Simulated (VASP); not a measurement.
# SnO (P4/nmm) in VASP: single point with PBE+D3(BJ)

Aim: the single point of SnO with PBE+D3(BJ).

Everything below comes from runs of VASP 6.6.1. Logs are shortened: lines on timing, memory, paths and dates and some standing lists are left out, and cuts for length are marked.

### Step 1. The cell of the first run

The structure is tetragonal, space group P4/nmm (No. 129). Conventional cell: a = 3.836 Å, b = 3.836 Å, c = 4.761 Å, α = 90.00°, β = 90.00°, γ = 90.00°. Sn (site symmetry 4mm) has 4 O at 2.24 Å within 3.0 Å. O (site symmetry -4m2) has 4 Sn at 2.24 Å and 4 O at 2.71 Å within 3.0 Å.

### Step 2. Single point, PBE+D3(BJ)

Input file INCAR:

```
PREC = Accurate ; ENCUT = 520
EDIFF = 1E-7 ; ISMEAR = 0
SIGMA = 0.02 ; LREAL = F
LASPH = T ; NELM = 60
ALGO = Normal ; ISIF = 2
LWAVE = F ; LCHARG = F
GGA = PE ; IVDW = 12
NBANDS = 50
```

Input file KPOINTS:

```
Automatic mesh
0
Gamma
  10 10 4
```

Input file POSCAR:

```
SnO
1.0
    2.7125927756     -2.7125925894      0.0000000000
    2.7125927756      2.7125925894      0.0000000000
    0.0000000000      0.0000000000      9.5224445023
Sn O
4 4
Direct
    0.7500039607      0.2499960393      0.8716273902
    0.2499960393      0.7500039607      0.1283726098
    0.7499960393      0.2500039607      0.3716273902
    0.2500039607      0.7499960393      0.6283726098
    0.2499947968      0.2500052032      0.2500000000
    0.7500052032      0.7499947968      0.7500000000
    0.2500052032      0.2499947968      0.7500000000
    0.7499947968      0.7500052032      0.2500000000
```

Potentials or basis: VASP PAW PBE potentials, release 64 (Sn_d, O).

The run is started by

```console
$ cat potpaw_PBE.64/Sn_d/POTCAR potpaw_PBE.64/O/POTCAR > POTCAR
$ mpirun -np 1 vasp_std > vasp.out
```

OUTCAR:

```text
PREC = Accurate
   ENCUT = 520
   EDIFF = 1E-7
   ISMEAR = 0
   LREAL = F
   LASPH = T
   NELM = 60
   ISIF = 2
   GGA = PE
   IVDW = 12
 IVDW          = 12

 ion  position               nearest neighbor table
   1  0.750  0.250  0.872-   6 2.24   7 2.24   7 2.24   6 2.24   4 3.57   4 3.57   4 3.57   4 3.57
                             2 3.65   2 3.65   2 3.65   2 3.65
   2  0.250  0.750  0.128-   5 2.24   8 2.24   5 2.24   8 2.24   3 3.57   3 3.57   3 3.57   3 3.57
                             1 3.65   1 3.65   1 3.65   1 3.65
   3  0.750  0.250  0.372-   5 2.24   8 2.24   8 2.24   5 2.24   2 3.57   2 3.57   2 3.57   2 3.57
                             4 3.65   4 3.65   4 3.65   4 3.65
   4  0.250  0.750  0.628-   6 2.24   7 2.24   6 2.24   7 2.24   1 3.57   1 3.57   1 3.57   1 3.57
                             3 3.65   3 3.65   3 3.65   3 3.65
   5  0.250  0.250  0.250-   2 2.24   3 2.24   3 2.24   2 2.24
   6  0.750  0.750  0.750-   1 2.24   4 2.24   1 2.24   4 2.24
   7  0.250  0.250  0.750-   1 2.24   4 2.24   4 2.24   1 2.24
   8  0.750  0.750  0.250-   2 2.24   3 2.24   2 2.24   3 2.24

  LATTYP: Found a simple tetragonal cell.
 ALAT       =     3.8361853608
 C/A-ratio  =     2.4822691311

  Lattice vectors:

 A1 = (   2.7125927756,  -2.7125925894,   0.0000000000)
 A2 = (   2.7125927756,   2.7125925894,   0.0000000000)
 A3 = (   0.0000000000,   0.0000000000,   9.5224445023)

Analysis of symmetry for initial positions (statically):
=====================================================================
 Subroutine PRICEL returns:
 Original cell was already a primitive cell.

 Routine SETGRP: Setting up the symmetry group for a
 simple tetragonal supercell.

 Subroutine GETGRP returns: Found  8 space group operations
 (whereof  4 operations were pure point group operations)
 out of a pool of 16 trial point group operations.

The static configuration has the point symmetry C_2h.
 The point group associated with its full space group is D_2h.

Analysis of symmetry for dynamics (positions and initial velocities):
=====================================================================
 Subroutine PRICEL returns:
 Original cell was already a primitive cell.

 Routine SETGRP: Setting up the symmetry group for a
 simple tetragonal supercell.

 Subroutine GETGRP returns: Found  8 space group operations
 (whereof  4 operations were pure point group operations)
 out of a pool of 16 trial point group operations.

The dynamic configuration has the point symmetry C_2h.
 The point group associated with its full space group is D_2h.

 Subroutine INISYM returns: Found  8 space group operations
 (whereof  4 operations are pure point group operations),
 and found     1 'primitive' translations

----------------------------------------------------------------------------------------

                                     Primitive cell

  volume of cell :     140.1353

  direct lattice vectors                    reciprocal lattice vectors
     2.712592776 -2.712592589  0.000000000     0.184325493 -0.184325505  0.000000000
     2.712592776  2.712592589  0.000000000     0.184325493  0.184325505  0.000000000
     0.000000000  0.000000000  9.522444502     0.000000000  0.000000000  0.105015052

  length of vectors
     3.836185361  3.836185361  9.522444502     0.260675621  0.260675621  0.105015052

  position of ions in fractional coordinates (direct lattice)
     0.750003961  0.249996039  0.871627390
     0.249996039  0.750003961  0.128372610
     0.749996039  0.250003961  0.371627390
     0.250003961  0.749996039  0.628372610
     0.249994797  0.250005203  0.250000000
     0.750005203  0.749994797  0.750000000
     0.250005203  0.249994797  0.750000000
     0.749994797  0.750005203  0.250000000

  ion indices of the primitive-cell ions
   primitive index   ion index
                 1           1
                 2           2
                 3           3
                 4           4
                 5           5
                 6           6
                 7           7
                 8           8

----------------------------------------------------------------------------------------

 KPOINTS: Automatic mesh

Automatic generation of k-mesh.
 Grid dimensions read from file:
 generate k-points for:   10   10    4

 Generating k-lattice:

  Cartesian coordinates                     Fractional coordinates (reciprocal lattice)
     0.018432549 -0.018432551  0.000000000     0.100000000  0.000000000  0.000000000
     0.018432549  0.018432551  0.000000000     0.000000000  0.100000000  0.000000000
     0.000000000  0.000000000  0.026253763     0.000000000  0.000000000  0.250000000

  Length of vectors
     0.026067562  0.026067562  0.026253763

  Shift w.r.t. Gamma in fractional coordinates (k-lattice)
     0.000000000  0.000000000  0.000000000

 Subroutine IBZKPT returns following result:
 ===========================================

 Found     93 irreducible k-points:

 Following reciprocal coordinates:
            Coordinates               Weight
  0.000000  0.000000  0.000000      1.000000
  0.100000  0.000000  0.000000      4.000000
  0.200000  0.000000  0.000000      4.000000
  0.300000  0.000000  0.000000      4.000000
  0.400000  0.000000  0.000000      4.000000
  0.500000  0.000000  0.000000      2.000000
[... 16 lines left out ...]
  0.300000  0.300000  0.000000      2.000000
 -0.300000  0.300000  0.000000      2.000000
 [... further k-points ...]
   k-points           NKPTS =     93   k-points in BZ     NKDIM =     93   number of bands    NBANDS=     50
   number of dos      NEDOS =    301   number of ions     NIONS =      8
   total plane-waves  NPLWV =  64800
   dimension x,y,z NGX =    30 NGY =   30 NGZ =   72
   dimension x,y,z NGXF=    60 NGYF=   60 NGZF=  144
   ions per type =               4   4
   NGX,Y,Z   is equivalent  to a cutoff of  13.00, 13.00, 12.57 a.u.
   NGXF,Y,Z  is equivalent  to a cutoff of  26.00, 26.00, 25.14 a.u.
 SYSTEM =  unknown system
   PREC   = accura    normal or accurate (medium, high low for compatibility)
   ISTART =      0    job   : 0-new  1-cont  2-samecut
   ICHARG =      2    charge: 1-file 2-atom 10-const
   ISPIN  =      1    spin polarized calculation?
   LNONCOLLINEAR =      F non collinear calculations
   LSORBIT =      F    spin-orbit coupling
   LASPH  =      T    aspherical Exc in radial PAW
   ENCUT  =  520.0 eV  38.22 Ry    6.18 a.u.   7.13  7.13 17.71*2*pi/ulx,y,z
   NELM   =     60;   NELMIN=  2; NELMDL= -5     # of ELM steps
   EDIFF  = 0.1E-06   stopping-criterion for ELM
   LREAL  =      F    real-space projection
   EDIFFG = 0.1E-05   stopping-criterion for IOM
   NSW    =      0    number of steps for IOM
   IBRION =     -1    ionic relax: 0-MD 1-quasi-New 2-CG
   NFREE  =      0    steps in history (QN), initial steepest desc. (CG)
   ISIF   =      2    stress and relaxation
   ISYM   =      2    0-nonsym 1-usesym 2-fastsym
   POTIM  = 0.5000    time-step for ionic-motion
   TEBEG  =    0.0;   TEEND  =   0.0 temperature during run
   PSTRESS=    0.0 pullay stress
   NELECT =      80.0000    total number of electrons
   NUPDOWN=      -1.0000    fix difference up-down
   EMIN   =  10.00;   EMAX   =-10.00  energy-range for DOS
   EFERMI =   0.00;   METHOD = LEGACY
   ISMEAR =     0;   SIGMA  =   0.02  broadening in eV -4-tet -1-fermi 0-gaus
   EFERMI_NEDOS =   21; number of points for ismear=-14 and -15
   IALGO  =     38    algorithm
   IMIX   =      4    mixing-type and parameters
     AMIX     =   0.40;   BMIX     =  1.00
     AMIX_MAG =   1.60;   BMIX_MAG =  1.00
  volume/ion in A,a.u.               =      17.52       118.21
  Fermi-wavevector in a.u.,A,eV,Ry     =   1.358070  2.566381 25.093977  1.844355
  Thomas-Fermi vector in A             =   2.484935
   LORBIT       =      0    0 simple, 1 ext, 2 COOP (PROOUT), +10 PAW based schemes
   GGA     = PE    functional components
   LHFCALC =     F    Hartree Fock is set to
   AEXX    =    0.0000 exact exchange contribution
   IVDW    =    12    specifies the selected vdW correction
   LEPSILON=     F    determine dielectric tensor
   LRPA    =     F    only Hartree local field effects (RPA)
 non-spin polarized calculation
 Gauss-broadening in eV      SIGMA  =   0.02
  energy-cutoff  :      520.00
  volume of cell :      140.14
 maximum number of plane-waves:      3804
 NGX is ok and might be reduce to    30
   NGX = 15   NGY = 15   NGZ = 35

 number of electron      80.0000029 magnetization

 Free energy of the ion-electron system (eV)
  ---------------------------------------------------
  ext. energy  EPLUGINS =         0.00000000
  ---------------------------------------------------
  free energy    TOTEN  =       -45.37787669 eV

  energy without entropy =      -45.37768866  energy(sigma->0) =      -45.37778268

 E-fermi :   7.1058     XC(G=0): -10.2766

 val. band max:        7.1007523518   @ k =   0.5000   0.5000   0.0000
 cond. band min:       7.3499700352   @ k =   0.5000   0.5000   0.2500
 fundamental gap:      0.2492176834
 Fermi energy:         7.1057904429

 k-point     1 :       0.0000    0.0000    0.0000
  band No.  band energies     occupation
      1     -14.8330      2.00000
      2     -14.8122      2.00000
      3     -14.4507      2.00000
      4     -14.4392      2.00000
      5     -14.4392      2.00000
      6     -14.4300      2.00000
[... 42 lines left out ...]
     49      12.9569      0.00000
     50      12.9569      0.00000

 k-point     2 :       0.1000    0.0000    0.0000
  band No.  band energies     occupation
      1     -14.8273      2.00000
      2     -14.8087      2.00000
      3     -14.4501      2.00000
      4     -14.4374      2.00000
      5     -14.4365      2.00000
      6     -14.4287      2.00000
[... 1158 lines left out ...]
 k-point    24 :      -0.3000    0.3000    0.0000
  band No.  band energies     occupation
      1     -14.7788      2.00000
      2     -14.7658      2.00000
      3     -14.6615      2.00000
      4     -14.6576      2.00000
      5     -14.4240      2.00000
      6     -14.4225      2.00000
[... 42 lines left out ...]
     49      12.6896      0.00000
     50      13.9535      0.00000

 [... further k-points ...]

------------------------ aborting loop because EDIFF is reached ----------------------------------------

 Edisp (eV)   -1.87869

 E8    (eV) :    -0.8152

  FORCE on cell =-STRESS in cart. coord.  units (eV):
  Direction    XX          YY          ZZ          XY          YZ          ZX
  --------------------------------------------------------------------------------------
  -------------------------------------------------------------------------------------
  Total       0.23320     0.23322     0.23354     0.00000     0.00000     0.00000
  in kB       2.66624     2.66637     2.67009     0.00000     0.00000     0.00000
  external pressure =        2.67 kB  Pullay stress =        0.00 kB

 VOLUME and BASIS-vectors are now :
 -----------------------------------------------------------------------------
  energy-cutoff  :      520.00
  volume of cell :      140.14
      direct lattice vectors                 reciprocal lattice vectors
     2.712592776 -2.712592589  0.000000000     0.184325493 -0.184325505  0.000000000
     2.712592776  2.712592589  0.000000000     0.184325493  0.184325505  0.000000000
     0.000000000  0.000000000  9.522444502     0.000000000  0.000000000  0.105015052

 POSITION                                       TOTAL-FORCE (eV/Angst)
 -----------------------------------------------------------------------------------
      2.71259     -1.35632      8.30002         0.000000     -0.000007      0.090786
      2.71259      1.35632      1.22242         0.000000      0.000007     -0.090786
      2.71259     -1.35627      3.53880         0.000000      0.000007      0.090786
      2.71259      1.35627      5.98364         0.000000     -0.000007     -0.090786
      1.35630      0.00003      2.38061         0.000000     -0.000038      0.000000
      4.06889     -0.00003      7.14183         0.000000      0.000038      0.000000
      1.35630     -0.00003      7.14183         0.000000      0.000038      0.000000
      4.06889      0.00003      2.38061         0.000000     -0.000038     -0.000000
 -----------------------------------------------------------------------------------
    total drift:                               -0.000000     -0.000000      0.000000

  FREE ENERGIE OF THE ION-ELECTRON SYSTEM (eV)
  ---------------------------------------------------
  free  energy   TOTEN  =       -47.2565691267 eV

  energy  without entropy=      -47.2563811043  energy(sigma->0) =      -47.25647512
```

Wall time 12 min (1 thread of Intel Xeon Platinum 8259CL at 2.50GHz (Skylake/Cascade Lake), shared host); peak memory 0.56 GiB.

What came out:

```
Free energy                : -47.2566 eV
Pressure                   : 0.3 GPa
Largest force              : 0.091 eV/Å
Dispersion energy per atom : -0.235 eV
```

Forces in eV/Å, atoms in the order of the input:
```
Sn   0.000  0.000  0.091
Sn   0.000  0.000 -0.091
Sn   0.000  0.000  0.091
Sn   0.000  0.000 -0.091
O    0.000  0.000  0.000
O    0.000  0.000  0.000
O    0.000  0.000  0.000
O    0.000  0.000  0.000
```

Caveat: spin-orbit coupling is left out, which moves the levels of the heavy elements; pairwise dispersion overbinds metals, which lowers pressure and volume.
